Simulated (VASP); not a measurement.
# Al3Ru2 (C2/m) in VASP: single point with PBEsol

Aim: the single point of Al3Ru2 with PBEsol.

Everything below comes from runs of VASP 6.6.1. Logs are shortened: lines on timing, memory, paths and dates and some standing lists are left out, and cuts for length are marked.

## 1. The cell of the first run

Symmetry: C2/m, No. 12, monoclinic system. Conventional cell: a = 14.495 Å, b = 3.073 Å, c = 3.073 Å, α = 90.00°, β = 100.52°, γ = 90.00°. Al (site symmetry 2/m) has 8 Ru at 2.61 to 2.68 Å and 6 Al at 2.76 to 3.07 Å within 3.4 Å. Within 3.3 Å of Al (site symmetry m) lie 5 Ru at 2.50 to 2.86 Å and 9 Al at 2.68 to 3.07 Å. Ru (site symmetry m) has 9 Al at 2.50 to 2.86 Å and 5 Ru at 3.01 to 3.07 Å within 3.3 Å.

## 2. Single point, PBEsol (shear of c along a, cell held: +3.0 %, then relaxed in part)

File INCAR:

```
SYSTEM = Al3Ru2
PREC = Accurate
ENCUT = 520
EDIFF = 1E-7
ISMEAR = 0
SIGMA = 0.1
LREAL = .FALSE.
LASPH = .TRUE.
NELM = 100
ALGO = Fast
ISIF = 2
LWAVE = .FALSE.
LCHARG = .FALSE.
GGA = PS
NBANDS = 48
```

File KPOINTS:

```
Automatic mesh
0
G
  12 12 4
  0 0 0
```

File POSCAR:

```
Al3Ru2
1.0
    3.0733627996      0.0000000000      0.0000000000
    0.0000000000      3.0733627996      0.0000000000
    0.4275499401      0.0000000000     14.2516646689
Al Ru
6 4
Direct
    0.0000000000      0.0000000000      0.0000000000
    0.4989542002      0.5000000000      0.3061491981
    0.0010457998      0.0000000000      0.1938508019
    0.5000000000      0.5000000000      0.5000000000
   -0.0010457998      0.0000000000      0.8061491981
    0.5010457998      0.5000000000      0.6938508019
    0.5060957924      0.5000000000      0.1055359157
   -0.0060957924      0.0000000000      0.3944640843
    0.0060957924      0.0000000000      0.6055359157
    0.4939042076      0.5000000000      0.8944640843
```

Potentials or basis: VASP PAW PBE potentials, release 64 (Al, Ru_pv).

Launch:

```console
cat potpaw_PBE.64/Al/POTCAR potpaw_PBE.64/Ru_pv/POTCAR > POTCAR
mpirun -np 1 vasp_std > vasp.out
```

OUTCAR:

```text
SYSTEM = Al3Ru2
   PREC = Accurate
   ENCUT = 520
   EDIFF = 1E-7
   ISMEAR = 0
   LREAL = .FALSE.
   LASPH = .TRUE.
   NELM = 100
   ISIF = 2
   GGA = PS

 ion  position               nearest neighbor table
   1  0.000  0.000  0.000-   7 2.61  10 2.61   7 2.61  10 2.61   7 2.68   7 2.68  10 2.68  10 2.68
                             3 2.76   5 2.76
   2  0.499  0.500  0.306-   8 2.50   8 2.50   8 2.53   8 2.53   3 2.68   3 2.68   3 2.72   3 2.72
                             4 2.76   7 2.86
   3  0.001  0.000  0.194-   7 2.50   7 2.50   7 2.53   7 2.53   2 2.68   2 2.68   2 2.72   2 2.72
                             1 2.76   8 2.86
   4  0.500  0.500  0.500-   8 2.61   9 2.61   8 2.61   9 2.61   9 2.68   9 2.68   8 2.68   8 2.68
                             6 2.76   2 2.76
   5  0.999  0.000  0.806-  10 2.50  10 2.50  10 2.53  10 2.53   6 2.68   6 2.68   6 2.72   6 2.72
                             1 2.76   9 2.86
   6  0.501  0.500  0.694-   9 2.50   9 2.50   9 2.53   9 2.53   5 2.68   5 2.68   5 2.72   5 2.72
                             4 2.76  10 2.86
   7  0.506  0.500  0.106-   3 2.50   3 2.50   3 2.53   3 2.53   1 2.61   1 2.61   1 2.68   1 2.68
                             2 2.86  10 3.01
   8  0.994  0.000  0.394-   2 2.50   2 2.50   2 2.53   2 2.53   4 2.61   4 2.61   4 2.68   4 2.68
                             3 2.86   9 3.01
   9  0.006  0.000  0.606-   6 2.50   6 2.50   6 2.53   6 2.53   4 2.61   4 2.61   4 2.68   4 2.68
                             5 2.86   8 3.01
  10  0.494  0.500  0.894-   5 2.50   5 2.50   5 2.53   5 2.53   1 2.61   1 2.61   1 2.68   1 2.68
                             6 2.86   7 3.01

  LATTYP: Found a simple monoclinic cell.
 ALAT       =     3.0733627996
 B/A-ratio  =     1.0000000000
 C/A-ratio  =     4.6392428767
 COS(beta)  =    -0.0299865091

  Lattice vectors:

 A1 = (   3.0733627996,   0.0000000000,   0.0000000000)
 A2 = (   0.0000000000,  -3.0733627996,   0.0000000000)
 A3 = (  -0.4275499401,   0.0000000000, -14.2516646689)

Analysis of symmetry for initial positions (statically):
=====================================================================
 Subroutine PRICEL returns following result:

  LATTYP: Found a base centered monoclinic cell.
 ALAT       =    14.4951809758
 B/A-ratio  =     0.2120265214
 C/A-ratio  =     0.2120265214
 COS(beta)  =    -0.1825305158

  Lattice vectors:

 A1 = (  -1.3229064298,   1.5366813998,   7.1258323345)
 A2 = (  -1.3229064298,  -1.5366813998,   7.1258323345)
 A3 = (   3.0733627996,  -0.0000000000,   0.0000000000)

   2 primitive cells build up your supercell.

 Routine SETGRP: Setting up the symmetry group for a
 simple monoclinic supercell.

 Subroutine GETGRP returns: Found  4 space group operations
 (whereof  4 operations were pure point group operations)
 out of a pool of  4 trial point group operations.

The static configuration has the point symmetry C_2h.

Analysis of symmetry for dynamics (positions and initial velocities):
=====================================================================
 Subroutine PRICEL returns following result:

  LATTYP: Found a base centered monoclinic cell.
 ALAT       =    14.4951809758
 B/A-ratio  =     0.2120265214
 C/A-ratio  =     0.2120265214
 COS(beta)  =    -0.1825305158

  Lattice vectors:

 A1 = (  -1.3229064298,   1.5366813998,   7.1258323345)
 A2 = (  -1.3229064298,  -1.5366813998,   7.1258323345)
 A3 = (   3.0733627996,  -0.0000000000,   0.0000000000)

   2 primitive cells build up your supercell.

 Routine SETGRP: Setting up the symmetry group for a
 simple monoclinic supercell.

 Subroutine GETGRP returns: Found  4 space group operations
 (whereof  4 operations were pure point group operations)
 out of a pool of  4 trial point group operations.

The dynamic configuration has the point symmetry C_2h.

 Subroutine INISYM returns: Found  4 space group operations
 (whereof  4 operations are pure point group operations),
 and found     2 'primitive' translations

----------------------------------------------------------------------------------------

                                     Primitive cell

  volume of cell :      67.3075

  direct lattice vectors                    reciprocal lattice vectors
    -1.322906430  1.536681400  7.125832334     0.000000000  0.325376490  0.070167242
    -1.322906430 -1.536681400  7.125832334    -0.000000000 -0.325376490  0.070167242
     3.073362800 -0.000000000  0.000000000     0.325376490  0.000000000  0.060405947

  length of vectors
     7.408708228  7.408708228  3.073362800     0.332856278  0.332856278  0.330936155

  position of ions in fractional coordinates (direct lattice)
     0.000000000  0.000000000  0.000000000
     0.806149198  0.806149198  0.805103398
     0.193850802  0.193850802  0.194896602
     0.605535916  0.605535916  0.611631708
     0.394464084  0.394464084  0.388368292

  ion indices of the primitive-cell ions
   primitive index   ion index
                 1           1
                 2           5
                 3           3
                 4           9
                 5           8

----------------------------------------------------------------------------------------

 KPOINTS: Automatic mesh

Automatic generation of k-mesh.
 Grid dimensions read from file:
 generate k-points for:   12   12    4

 Generating k-lattice:

  Cartesian coordinates                     Fractional coordinates (reciprocal lattice)
     0.027114707  0.000000000 -0.000813441     0.083333333  0.000000000  0.000000000
     0.000000000  0.027114707  0.000000000     0.000000000  0.083333333  0.000000000
     0.000000000  0.000000000  0.017541810     0.000000000  0.000000000  0.250000000

  Length of vectors
     0.027126906  0.027114707  0.017541810

  Shift w.r.t. Gamma in fractional coordinates (k-lattice)
     0.000000000  0.000000000  0.000000000

 Subroutine IBZKPT returns following result:
 ===========================================

 Found    182 irreducible k-points:

 Following reciprocal coordinates:
            Coordinates               Weight
  0.000000  0.000000  0.000000      1.000000
  0.083333  0.000000 -0.000000      2.000000
  0.166667  0.000000  0.000000      2.000000
  0.250000  0.000000  0.000000      2.000000
  0.333333  0.000000 -0.000000      2.000000
  0.416667  0.000000 -0.000000      2.000000
[... 16 lines left out ...]
  0.083333  0.250000 -0.000000      4.000000
  0.166667  0.250000  0.000000      4.000000
 [... further k-points ...]
   k-points           NKPTS =    182   k-points in BZ     NKDIM =    182   number of bands    NBANDS=     48
   number of dos      NEDOS =    301   number of ions     NIONS =     10
   total plane-waves  NPLWV =  62208
   dimension x,y,z NGX =    24 NGY =   24 NGZ =  108
   dimension x,y,z NGXF=    48 NGYF=   48 NGZF=  216
   ions per type =               6   4
   NGX,Y,Z   is equivalent  to a cutoff of  12.98, 12.98, 12.59 a.u.
   NGXF,Y,Z  is equivalent  to a cutoff of  25.96, 25.96, 25.19 a.u.
 SYSTEM =  Al3Ru2
   PREC   = accura    normal or accurate (medium, high low for compatibility)
   ISTART =      0    job   : 0-new  1-cont  2-samecut
   ICHARG =      2    charge: 1-file 2-atom 10-const
   ISPIN  =      1    spin polarized calculation?
   LNONCOLLINEAR =      F non collinear calculations
   LSORBIT =      F    spin-orbit coupling
   LASPH  =      T    aspherical Exc in radial PAW
   ENCUT  =  520.0 eV  38.22 Ry    6.18 a.u.   5.71  5.71 26.51*2*pi/ulx,y,z
   NELM   =    100;   NELMIN=  2; NELMDL= -5     # of ELM steps
   EDIFF  = 0.1E-06   stopping-criterion for ELM
   LREAL  =      F    real-space projection
   EDIFFG = 0.1E-05   stopping-criterion for IOM
   NSW    =      0    number of steps for IOM
   IBRION =     -1    ionic relax: 0-MD 1-quasi-New 2-CG
   NFREE  =      0    steps in history (QN), initial steepest desc. (CG)
   ISIF   =      2    stress and relaxation
   ISYM   =      2    0-nonsym 1-usesym 2-fastsym
   POTIM  = 0.5000    time-step for ionic-motion
   TEBEG  =    0.0;   TEEND  =   0.0 temperature during run
   PSTRESS=    0.0 pullay stress
   NELECT =      74.0000    total number of electrons
   NUPDOWN=      -1.0000    fix difference up-down
   EMIN   =  10.00;   EMAX   =-10.00  energy-range for DOS
   EFERMI =   0.00;   METHOD = LEGACY
   ISMEAR =     0;   SIGMA  =   0.10  broadening in eV -4-tet -1-fermi 0-gaus
   EFERMI_NEDOS =   21; number of points for ismear=-14 and -15
   IALGO  =     68    algorithm
   IMIX   =      4    mixing-type and parameters
     AMIX     =   0.40;   BMIX     =  1.00
     AMIX_MAG =   1.60;   BMIX_MAG =  1.00
  volume/ion in A,a.u.               =      13.46        90.84
  Fermi-wavevector in a.u.,A,eV,Ry     =   1.341079  2.534272 24.469976  1.798493
  Thomas-Fermi vector in A             =   2.469341
   LORBIT       =      0    0 simple, 1 ext, 2 COOP (PROOUT), +10 PAW based schemes
   GGA     = PS    functional components
   LHFCALC =     F    Hartree Fock is set to
   AEXX    =    0.0000 exact exchange contribution
   IVDW    =     0    specifies the selected vdW correction
   LEPSILON=     F    determine dielectric tensor
   LRPA    =     F    only Hartree local field effects (RPA)
 non-spin polarized calculation
 RMM-DIIS sequential band-by-band and
 Gauss-broadening in eV      SIGMA  =   0.10
  energy-cutoff  :      520.00
  volume of cell :      134.61
 maximum number of plane-waves:      3664
   NGX = 11   NGY = 11   NGZ = 53

 number of electron      74.0000002 magnetization

 Free energy of the ion-electron system (eV)
  ---------------------------------------------------
  ext. energy  EPLUGINS =         0.00000000
  ---------------------------------------------------
  free energy    TOTEN  =       -71.90803646 eV

  energy without entropy =      -71.89114162  energy(sigma->0) =      -71.89958904

 E-fermi :  10.4715     XC(G=0): -12.3161

 val. band max:       10.4682915624   @ k =   0.2500   0.2500   0.5000
 cond. band min:      10.4736914281   @ k =   0.4167   0.2500   0.2500
 fundamental gap:      0.0053998657
 Fermi energy:        10.4714502860

 k-point     1 :       0.0000    0.0000    0.0000
  band No.  band energies     occupation
      1     -31.4478      2.00000
      2     -31.4461      2.00000
      3     -31.3928      2.00000
      4     -31.3925      2.00000
      5     -31.3899      2.00000
      6     -31.3898      2.00000
[... 40 lines left out ...]
     47      16.4690      0.00000
     48      16.4743      0.00000

 k-point     2 :       0.0833    0.0000   -0.0000
  band No.  band energies     occupation
      1     -31.4468      2.00000
      2     -31.4452      2.00000
      3     -31.4029      2.00000
      4     -31.4027      2.00000
      5     -31.3902      2.00000
      6     -31.3901      2.00000
[... 40 lines left out ...]
     47      16.3066      0.00000
     48      16.7371      0.00000

 k-point     3 :       0.1667    0.0000    0.0000
  band No.  band energies     occupation
      1     -31.4450      2.00000
      2     -31.4437      2.00000
      3     -31.4315      2.00000
      4     -31.4314      2.00000
      5     -31.4175      2.00000
      6     -31.4173      2.00000
[... 40 lines left out ...]
     47      16.4273      0.00000
     48      16.8341      0.00000

 k-point     4 :       0.2500    0.0000    0.0000
  band No.  band energies     occupation
      1     -31.4712      2.00000
      2     -31.4712      2.00000
      3     -31.4628      2.00000
      4     -31.4627      2.00000
      5     -31.4343      2.00000
      6     -31.4332      2.00000
[... 958 lines left out ...]
     47      16.2795      0.00000
     48      17.1339      0.00000

 k-point    23 :       0.0833    0.2500   -0.0000
  band No.  band energies     occupation
      1     -31.4697      2.00000
      2     -31.4696      2.00000
      3     -31.4596      2.00000
      4     -31.4596      2.00000
      5     -31.4374      2.00000
      6     -31.4362      2.00000
[... 40 lines left out ...]
     47      15.7783      0.00000
     48      15.9356      0.00000

 k-point    24 :       0.1667    0.2500    0.0000
  band No.  band energies     occupation
      1     -31.4666      2.00000
      2     -31.4666      2.00000
      3     -31.4567      2.00000
      4     -31.4567      2.00000
      5     -31.4359      2.00000
      6     -31.4350      2.00000
[... 40 lines left out ...]
     47      15.9808      0.00000
     48      16.2139      0.00000

 [... further k-points ...]
[... 5 lines left out ...]
  --------------------------------------------------------------------------------------
  -------------------------------------------------------------------------------------
  Total        0.0315502      0.1670053      0.3357122      0.0000000      0.0000000     -3.1568733
  in kB        0.3755081      1.9876856      3.9956220      0.0000000      0.0000000    -37.5728795
  external PRESSURE =       2.1196053 kB  Pullay stress =       0.0000000 kB

 VOLUME and BASIS-vectors are now :
 -----------------------------------------------------------------------------
  energy-cutoff  :      520.00
  volume of cell :      134.61
      direct lattice vectors                 reciprocal lattice vectors
     3.073362800  0.000000000  0.000000000     0.325376490  0.000000000 -0.009761295
     0.000000000  3.073362800  0.000000000     0.000000000  0.325376490  0.000000000
     0.427549940  0.000000000 14.251664669     0.000000000  0.000000000  0.070167242

 POSITION                                       TOTAL-FORCE (eV/Angst)
 -----------------------------------------------------------------------------------
      0.00000      0.00000      0.00000         0.000000      0.000000     -0.000000
      1.66436      1.53668      4.36314         0.005773     -0.000000     -0.006454
      0.08610      0.00000      2.76270        -0.005773     -0.000000      0.006454
      1.75046      1.53668      7.12583         0.000000      0.000000     -0.000000
      3.41482      0.00000     11.48897         0.005773      0.000000     -0.006454
      1.83655      1.53668      9.88853        -0.005773      0.000000      0.006454
      1.60054      1.53668      1.50406         0.001271     -0.000000     -0.004819
      3.22328      0.00000      5.62177        -0.001271      0.000000      0.004819
      0.27763      0.00000      8.62989         0.001271      0.000000     -0.004819
      1.90037      1.53668     12.74760        -0.001271      0.000000      0.004819
 -----------------------------------------------------------------------------------
    total drift:                                0.000000     -0.000000      0.000000

  FREE ENERGIE OF THE ION-ELECTRON SYSTEM (eV)
  ---------------------------------------------------
  free  energy   TOTEN  =       -71.9080364616 eV

  energy  without entropy=      -71.8911416234  energy(sigma->0) =      -71.89958904
```

It took 36 min on 1 thread of Oxide Virtual Turin-like, shared host; peak memory 0.82 GiB.

What came out:

| Quantity | Value |
| --- | --- |
| Free energy | -71.9080 eV |
| Pressure | 0.2 GPa |
| Largest force | 0.009 eV/Å |
| Band gap on the k mesh | zero (bands 37 and 38 overlap by 1.85 eV) |

Forces on the atoms (eV/Å):
```
Al   0.000  0.000  0.000
Al   0.006  0.000 -0.006
Al  -0.006  0.000  0.006
Al   0.000  0.000  0.000
Al   0.006  0.000 -0.006
Al  -0.006  0.000  0.006
Ru   0.001  0.000 -0.005
Ru  -0.001  0.000  0.005
Ru   0.001  0.000 -0.005
Ru  -0.001  0.000  0.005
```

Stress tensor (GPa, compression positive):
```
 0.04  0.00 -3.76
 0.00  0.20  0.00
-3.76  0.00  0.40
```

Caveat: the cell differs from its parent crystal (shear of c along a, cell held: +3.0 %, then relaxed in part); the PAW data sets were made with another functional, which shifts forces and pressure a little.
